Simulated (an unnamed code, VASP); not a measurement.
## Pd in VASP and in the unnamed code

```xyz
2
Lattice="2.9304 0.0000 0.0000 -1.4652 2.5378 0.0000 0.0000 0.0000 4.9473" Properties=species:S:1:pos:R:3 pbc="T T T"
Pd    0.0000    1.6919    1.2368
Pd    1.4652    0.8459    3.7105
```

Alike in both runs: task single point; functional BLYP; k mesh 14 × 14 × 8; occupations fermi-dirac, width 0.05 eV; collinear spin.

|  | VASP | unnamed code |
| --- | --- | --- |
| version | VASP 6.6.1 | unnamed code |
| potentials or method | VASP PAW PBE potentials, release 64 (Pd) | plane waves (420 eV) with PAW, scalar-relativistic |
| plane-wave cutoff (eV) | 520 | 420 |
| valence electrons in the cell | 20 | 36 |

VASP gave:

```
pressure (GPa)                                                : -10.6
traceless stress, the component that is largest in VASP (GPa) : -0.24
net moment per atom (μB)                                      : 0.38
size of the moment on the site where the two differ most (μB) : 0.39
```

Q: Which values does the unnamed code return?

A: Pressure (GPa): -10.7; traceless stress, the component that is largest in VASP (GPa): -0.18; net moment per atom (μB): 0.39; size of the moment on the site where the two differ most (μB): 0.40.

VASP's potentials were made for PBE, not for BLYP. Site moments also hang on the region over which each program counts them. VASP's potentials hold 20 valence electrons a cell and the unnamed code's 36, so a difference there can come from the potentials and not from the codes.

Time and hardware:

|  | VASP | unnamed code |
| --- | --- | --- |
| wall time | not given | 7.2 s |
| run on | 1 core | 2 threads |
| processor | Intel Xeon Platinum 8559C (Emerald Rapids) | Arm Neoverse V1 |
| launch command | `mpirun -np 1 vasp_std > vasp.out` | not recorded |

Each time is that of a single run on a host shared with other jobs, which can slow it. A time includes anything else that the run computed. The unnamed code was a development build. These times show the scale of the cost.
